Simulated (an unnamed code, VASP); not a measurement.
Ta2Ru: VASP beside the unnamed code

```xyz
6
Lattice="2.8878 0.0000 0.0000 -1.4439 2.5009 0.0000 0.0000 0.0000 13.9791" Properties=species:S:1:pos:R:3 pbc="T T T"
Ta    0.0000    1.6673    8.2660
Ta    1.4439    0.8336    1.2765
Ta    0.0000    1.6673   12.7026
Ta    1.4439    0.8336    5.7131
Ru    0.0000    1.6673    3.4948
Ru    1.4439    0.8336   10.4843
```

Alike in both runs: task relaxation of cell and atoms; functional PBE; k mesh 12 × 12 × 4; occupations gaussian, width 0.1 eV; no spin polarisation.

```csv
,VASP,unnamed code
version,VASP 6.6.1,unnamed code
potentials or method,"VASP PAW PBE potentials, release 64 (Ta_pv, Ru_pv)","scalar-relativistic, plane waves, PAW"
plane-wave cutoff (eV),600,420
valence electrons in the cell,72,84
```

The unnamed code gave:

* gap on the k mesh at the Fermi level, each at its own relaxed structure (eV): none
* relaxed volume (Å³/atom): 16.91
* relaxed length of the cell vector where the two differ most in proportion (Å): 13.770

Which values does VASP return?

gap on the k mesh at the Fermi level, each at its own relaxed structure (eV): none; relaxed volume (Å³/atom): 16.92; relaxed length of the cell vector where the two differ most in proportion (Å): 13.778.

A gap of «none» marks a metal or a gap that the smearing closes. VASP's potentials hold 72 valence electrons a cell and the unnamed code's 84, so a difference there can come from the potentials and not from the codes.

Neither program's run includes spin-orbit coupling.

Run times:

- unnamed code: 207 s of wall time on 1 thread of an Intel Xeon at 2.5 GHz (Skylake/Cascade Lake), started by `dft run input.yaml --threads 1 --pin off --max-ram 2560MiB --backend cpu --events-out ev --progress --plain --runs-dir out`.

Each run was timed once on a host shared with other jobs, which can slow it. The unnamed code's time covers its whole relaxation, of 6 steps. The unnamed code was a development build. These times show the scale of the cost.
